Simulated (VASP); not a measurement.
A run of VASP 6.6.1 is set up as follows.

INCAR

```
SYSTEM = Ti
PREC = Accurate
ENCUT = 520
EDIFF = 1E-6
ISMEAR = 0
SIGMA = 0.15
LREAL = .FALSE.
LASPH = .TRUE.
NELM = 80
ALGO = Fast
ISIF = 2
LWAVE = .FALSE.
LCHARG = .FALSE.
GGA = PE
NBANDS = 32
```

Contents of KPOINTS:

```
Automatic mesh
0
G
  18 18 6
  0 0 0
```

The input POSCAR:

```
Ti
1.0
    2.9382568836      0.0000000000      0.0000000000
   -1.4691284418      2.5446051040      0.0000000000
    0.0000000000      0.0000000000      9.3011146031
Ti
4
Direct
    0.2649254276      0.6666666667      0.1250000000
    0.4017412391      0.6666666667      0.6250000000
    0.6119403421      0.3333333333      0.3750000000
    0.7213929913      0.3333333333      0.8750000000
```

Potentials or basis: VASP PAW PBE potentials, release 64 (Ti_sv).

Run with:

```bash
$ cat potpaw_PBE.64/Ti_sv/POTCAR > POTCAR
$ mpirun -np 1 vasp_std > vasp.out
```

**Question.** What does it give for the band gap on the k mesh?

**Answer.** Zero (bands 24 and 25 overlap by 1.09 eV).

**Question.** What does it give for the largest force?

**Answer.** 0.319 eV/Å.

Forces on the atoms (eV/Å):
```
Ti   0.296  0.030  0.114
Ti  -0.296  0.030  0.114
Ti   0.234 -0.030 -0.114
Ti  -0.234 -0.030 -0.114
```

Caveat: the cell differs from its parent crystal (atoms displaced along several vibrational modes).

The PBE single point behind this (4 atoms in its input) took 1.7 h on one MPI rank of Intel Xeon 8259CL. The host was shared with other jobs, which can slow a run.
